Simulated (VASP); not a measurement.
# MoSe (Fm-3m) in VASP: single point with PBE

Aim: the single point of MoSe with PBE.

Everything below comes from runs of VASP 6.6.1. Logs are shortened: lines on timing, memory, paths and dates and some standing lists are left out, and cuts for length are marked.

### 1 The cell of the first run

The structure is cubic, space group Fm-3m (No. 225). Conventional cell: a = 5.562 Å, b = 5.562 Å, c = 5.562 Å, α = 90.00°, β = 90.00°, γ = 90.00°. Within 3.7 Å of Mo (site symmetry m-3m) lie 6 Se at 2.78 Å. Se (site symmetry m-3m) has 6 Mo at 2.78 Å within 3.7 Å.

### 2 Single point, PBE

INCAR

```
  ALGO = Normal
  EDIFF = 1E-6
  ENCUT = 500
  GGA = PE
  GGA_COMPAT = F
  ISIF = 2
  ISMEAR = -1
  LASPH = T
  LCHARG = F
  LREAL = F
  LWAVE = F
  NBANDS = 17
  NELM = 120
  PREC = Accurate
  SIGMA = 0.1
```

KPOINTS

```
k-points
0
Gamma
  10 10 10
```

POSCAR

```
MoSe
1.0
    0.0000000000      2.7807550000      2.7807550000
    2.7807550000      0.0000000000      2.7807550000
    2.7807550000      2.7807550000      0.0000000000
Mo Se
1 1
Direct
    0.0000000000      0.0000000000      0.0000000000
    0.5000000000      0.5000000000      0.5000000000
```

Potentials or basis: VASP PAW PBE potentials, release 64 (Mo_sv, Se).

On the command line:

```bash
$ cat potpaw_PBE.64/Mo_sv/POTCAR potpaw_PBE.64/Se/POTCAR > POTCAR
$ mpirun -np 1 vasp_std > vasp.out
```

OUTCAR:

```text
EDIFF = 1E-6
   ENCUT = 500
   GGA = PE
   ISIF = 2
   ISMEAR = -1
   LASPH = T
   LREAL = F
   NELM = 120
   PREC = Accurate

 ion  position               nearest neighbor table
   1  0.000  0.000  0.000-   2 2.78   2 2.78   2 2.78   2 2.78   2 2.78   2 2.78
   2  0.500  0.500  0.500-   1 2.78   1 2.78   1 2.78   1 2.78   1 2.78   1 2.78

  LATTYP: Found a face centered cubic cell.
 ALAT       =     5.5615100000

  Lattice vectors:

 A1 = (   0.0000000000,   2.7807550000,   2.7807550000)
 A2 = (   2.7807550000,   0.0000000000,   2.7807550000)
 A3 = (   2.7807550000,   2.7807550000,   0.0000000000)

Analysis of symmetry for initial positions (statically):
=====================================================================
 Subroutine PRICEL returns:
 Original cell was already a primitive cell.

 Routine SETGRP: Setting up the symmetry group for a
 face centered cubic supercell.

 Subroutine GETGRP returns: Found 48 space group operations
 (whereof 48 operations were pure point group operations)
 out of a pool of 48 trial point group operations.

The static configuration has the point symmetry O_h .

Analysis of symmetry for dynamics (positions and initial velocities):
=====================================================================
 Subroutine PRICEL returns:
 Original cell was already a primitive cell.

 Routine SETGRP: Setting up the symmetry group for a
 face centered cubic supercell.

 Subroutine GETGRP returns: Found 48 space group operations
 (whereof 48 operations were pure point group operations)
 out of a pool of 48 trial point group operations.

The dynamic configuration has the point symmetry O_h .

 Subroutine INISYM returns: Found 48 space group operations
 (whereof 48 operations are pure point group operations),
 and found     1 'primitive' translations

----------------------------------------------------------------------------------------

                                     Primitive cell

  volume of cell :      43.0049

  direct lattice vectors                    reciprocal lattice vectors
     0.000000000  2.780755000  2.780755000    -0.179807283  0.179807283  0.179807283
     2.780755000  0.000000000  2.780755000     0.179807283 -0.179807283  0.179807283
     2.780755000  2.780755000  0.000000000     0.179807283  0.179807283 -0.179807283

  length of vectors
     3.932581435  3.932581435  3.932581435     0.311435349  0.311435349  0.311435349

  position of ions in fractional coordinates (direct lattice)
     0.000000000  0.000000000  0.000000000
     0.500000000  0.500000000  0.500000000

  ion indices of the primitive-cell ions
   primitive index   ion index
                 1           1
                 2           2

----------------------------------------------------------------------------------------

 KPOINTS: k-points

Automatic generation of k-mesh.
 Grid dimensions read from file:
 generate k-points for:   10   10   10

 Generating k-lattice:

  Cartesian coordinates                     Fractional coordinates (reciprocal lattice)
    -0.017980728  0.017980728  0.017980728     0.100000000  0.000000000  0.000000000
     0.017980728 -0.017980728  0.017980728     0.000000000  0.100000000  0.000000000
     0.017980728  0.017980728 -0.017980728     0.000000000  0.000000000  0.100000000

  Length of vectors
     0.031143535  0.031143535  0.031143535

  Shift w.r.t. Gamma in fractional coordinates (k-lattice)
     0.000000000  0.000000000  0.000000000

 Subroutine IBZKPT returns following result:
 ===========================================

 Found     47 irreducible k-points:

 Following reciprocal coordinates:
            Coordinates               Weight
  0.000000  0.000000  0.000000      1.000000
  0.100000  0.000000  0.000000      8.000000
  0.200000  0.000000  0.000000      8.000000
  0.300000  0.000000  0.000000      8.000000
  0.400000  0.000000  0.000000      8.000000
  0.500000  0.000000  0.000000      4.000000
[... 16 lines left out ...]
  0.300000  0.300000  0.000000      6.000000
  0.400000  0.300000  0.000000     24.000000
 [... further k-points ...]
   k-points           NKPTS =     47   k-points in BZ     NKDIM =     47   number of bands    NBANDS=     17
   number of dos      NEDOS =    301   number of ions     NIONS =      2
   total plane-waves  NPLWV =  27000
   dimension x,y,z NGX =    30 NGY =   30 NGZ =   30
   dimension x,y,z NGXF=    60 NGYF=   60 NGZF=   60
   ions per type =               1   1
   NGX,Y,Z   is equivalent  to a cutoff of  12.68, 12.68, 12.68 a.u.
   NGXF,Y,Z  is equivalent  to a cutoff of  25.36, 25.36, 25.36 a.u.
 SYSTEM =  unknown system
   PREC   = accura    normal or accurate (medium, high low for compatibility)
   ISTART =      0    job   : 0-new  1-cont  2-samecut
   ICHARG =      2    charge: 1-file 2-atom 10-const
   ISPIN  =      1    spin polarized calculation?
   LNONCOLLINEAR =      F non collinear calculations
   LSORBIT =      F    spin-orbit coupling
   LASPH  =      T    aspherical Exc in radial PAW
   ENCUT  =  500.0 eV  36.75 Ry    6.06 a.u.   7.17  7.17  7.17*2*pi/ulx,y,z
   NELM   =    120;   NELMIN=  2; NELMDL= -5     # of ELM steps
   EDIFF  = 0.1E-05   stopping-criterion for ELM
   LREAL  =      F    real-space projection
   EDIFFG = 0.1E-04   stopping-criterion for IOM
   NSW    =      0    number of steps for IOM
   IBRION =     -1    ionic relax: 0-MD 1-quasi-New 2-CG
   NFREE  =      0    steps in history (QN), initial steepest desc. (CG)
   ISIF   =      2    stress and relaxation
   ISYM   =      2    0-nonsym 1-usesym 2-fastsym
   POTIM  = 0.5000    time-step for ionic-motion
   TEBEG  =    0.0;   TEEND  =   0.0 temperature during run
   PSTRESS=    0.0 pullay stress
   NELECT =      20.0000    total number of electrons
   NUPDOWN=      -1.0000    fix difference up-down
   EMIN   =  10.00;   EMAX   =-10.00  energy-range for DOS
   EFERMI =   0.00;   METHOD = LEGACY
   ISMEAR =    -1;   SIGMA  =   0.10  broadening in eV -4-tet -1-fermi 0-gaus
   EFERMI_NEDOS =   21; number of points for ismear=-14 and -15
   IALGO  =     38    algorithm
   IMIX   =      4    mixing-type and parameters
     AMIX     =   0.40;   BMIX     =  1.00
     AMIX_MAG =   1.60;   BMIX_MAG =  1.00
  volume/ion in A,a.u.               =      21.50       145.11
  Fermi-wavevector in a.u.,A,eV,Ry     =   1.268368  2.396869 21.888489  1.608759
  Thomas-Fermi vector in A             =   2.401467
   LORBIT       =      0    0 simple, 1 ext, 2 COOP (PROOUT), +10 PAW based schemes
   GGA     = PE    functional components
   LHFCALC =     F    Hartree Fock is set to
   AEXX    =    0.0000 exact exchange contribution
   IVDW    =     0    specifies the selected vdW correction
   LEPSILON=     F    determine dielectric tensor
   LRPA    =     F    only Hartree local field effects (RPA)
 non-spin polarized calculation
  energy-cutoff  :      500.00
  volume of cell :       43.00
 maximum number of plane-waves:      1106
 NGX is ok and might be reduce to    30

 number of electron      20.0000002 magnetization

 Free energy of the ion-electron system (eV)
  ---------------------------------------------------
  ext. energy  EPLUGINS =         0.00000000
  ---------------------------------------------------
  free energy    TOTEN  =       -12.90105110 eV

  energy without entropy =      -12.75265775  energy(sigma->0) =      -12.82685443

 E-fermi :   7.2099     XC(G=0): -10.8247

 val. band max:        7.2029201533   @ k =   0.2000   0.1000   0.0000
 cond. band min:       7.2131800024   @ k =   0.5000   0.3000   0.1000
 fundamental gap:      0.0102598491
 Fermi energy:         7.2098812281

 k-point     1 :       0.0000    0.0000    0.0000
  band No.  band energies     occupation
      1     -54.0870      2.00000
      2     -28.1579      2.00000
      3     -28.1579      2.00000
      4     -28.1579      2.00000
      5      -7.5702      2.00000
      6       5.1042      2.00000
[... 9 lines left out ...]
     16      17.9559      0.00000
     17      17.9559      0.00000

 k-point     2 :       0.1000    0.0000    0.0000
  band No.  band energies     occupation
      1     -54.0867      2.00000
      2     -28.1625      2.00000
      3     -28.1583      2.00000
      4     -28.1583      2.00000
      5      -7.4878      2.00000
      6       4.2082      2.00000
[... 9 lines left out ...]
     16      17.5272      0.00000
     17      17.5636      0.00000

 k-point     3 :       0.2000    0.0000    0.0000
  band No.  band energies     occupation
      1     -54.0861      2.00000
      2     -28.1747      2.00000
      3     -28.1596      2.00000
      4     -28.1596      2.00000
      5      -7.2598      2.00000
      6       2.8789      2.00000
[... 9 lines left out ...]
     16      16.3605      0.00000
     17      16.3605      0.00000

 k-point     4 :       0.3000    0.0000    0.0000
  band No.  band energies     occupation
      1     -54.0853      2.00000
      2     -28.1897      2.00000
      3     -28.1611      2.00000
      4     -28.1611      2.00000
      5      -6.9483      2.00000
      6       1.6974      2.00000
[... 9 lines left out ...]
     16      14.9380      0.00000
     17      14.9380      0.00000
[... 343 lines left out ...]
      1     -54.0850      2.00000
      2     -28.1869      2.00000
      3     -28.1706      2.00000
      4     -28.1605      2.00000
      5      -6.8908      2.00000
      6       1.6839      2.00000
[... 9 lines left out ...]
     16      14.5579      0.00000
     17      14.9979      0.00000

 k-point    23 :       0.3000    0.3000    0.0000
  band No.  band energies     occupation
      1     -54.0847      2.00000
      2     -28.1855      2.00000
      3     -28.1691      2.00000
      4     -28.1691      2.00000
      5      -6.9213      2.00000
      6       1.7058      2.00000
[... 9 lines left out ...]
     16      15.5360      0.00000
     17      16.5440      0.00000

 k-point    24 :       0.4000    0.3000    0.0000
  band No.  band energies     occupation
      1     -54.0842      2.00000
      2     -28.1918      2.00000
      3     -28.1723      2.00000
      4     -28.1709      2.00000
      5      -6.7882      2.00000
      6       1.6203      2.00000
[... 9 lines left out ...]
     16      15.6083      0.00000
     17      16.7690      0.00000

 [... further k-points ...]

------------------------ aborting loop because EDIFF is reached ----------------------------------------

  FORCE on cell =-STRESS in cart. coord.  units (eV):
  Direction    XX          YY          ZZ          XY          YZ          ZX
  --------------------------------------------------------------------------------------
  -------------------------------------------------------------------------------------
  Total       -4.3476804     -4.3476804     -4.3476804      0.0000000      0.0000000     -0.0000000
  in kB     -161.9757568   -161.9757568   -161.9757568      0.0000000      0.0000000     -0.0000000
  external PRESSURE =    -161.9757568 kB  Pullay stress =       0.0000000 kB

 VOLUME and BASIS-vectors are now :
 -----------------------------------------------------------------------------
  energy-cutoff  :      500.00
  volume of cell :       43.00
      direct lattice vectors                 reciprocal lattice vectors
     0.000000000  2.780755000  2.780755000    -0.179807283  0.179807283  0.179807283
     2.780755000  0.000000000  2.780755000     0.179807283 -0.179807283  0.179807283
     2.780755000  2.780755000  0.000000000     0.179807283  0.179807283 -0.179807283

 POSITION                                       TOTAL-FORCE (eV/Angst)
 -----------------------------------------------------------------------------------
      0.00000      0.00000      0.00000         0.000000      0.000000      0.000000
      2.78076      2.78076      2.78076         0.000000     -0.000000      0.000000
 -----------------------------------------------------------------------------------
    total drift:                               -0.000000      0.000000      0.000000

  FREE ENERGIE OF THE ION-ELECTRON SYSTEM (eV)
  ---------------------------------------------------
  free  energy   TOTEN  =       -12.9010510996 eV

  energy  without entropy=      -12.7526577512  energy(sigma->0) =      -12.82685443
```

It took 38 s on 1 thread of Intel Xeon 8481C, shared host; peak memory 0.19 GiB.

What came out:

```
Free energy            : -12.9011 eV
Pressure               : -16.2 GPa
Band gap on the k mesh : zero (bands 10 and 11 overlap by 1.60 eV)
```

Caveat: the cell stands under tension.
